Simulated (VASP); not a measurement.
Runs of VASP 6.6.1 on CaO. The structure is that of space group Fm-3m (No. 225), or close to it. The cells are those of the table. 

```csv
cell,gap on the mesh (eV),pressure (GPa)
"relaxed to 12 GPa from a = 3.243 Å, angles 60.0°, 2 atoms",3.35,12.0
"relaxed to 1e-06 GPa from a = 3.243 Å, angles 60.0°, 2 atoms",(a),0.0
"relaxed to 30 GPa from a = 3.080 Å, angles 60.0°, 2 atoms",3.22,29.9
"relaxed to 1e-06 GPa from a = 3.329 Å, angles 60.0°, 2 atoms",3.43,0.0
```

Alike in all rows: task relaxation of cell and atoms; level LDA; potentials or basis VASP PAW LDA potentials, release 64 (Ca_sv, O); no spin polarisation; k mesh 14 × 14 × 14; cutoff (eV) 600; smearing gaussian 0.02 eV.

Problem. Fill in the values left out.

Solution. (a) 3.42.

Caveats: the cell is relaxed towards a set pressure, so the run minimises the enthalpy, not the energy.

A k mesh can miss the band edges.

Run times: 4 timed runs behind this (LDA cell relaxation; inputs of 2 atoms) took 87 s to 2.1 min of wall time each, on one MPI rank of Intel Xeon (Emerald Rapids) or Intel Xeon 8481C. The hosts were shared with other jobs, which can slow a run.
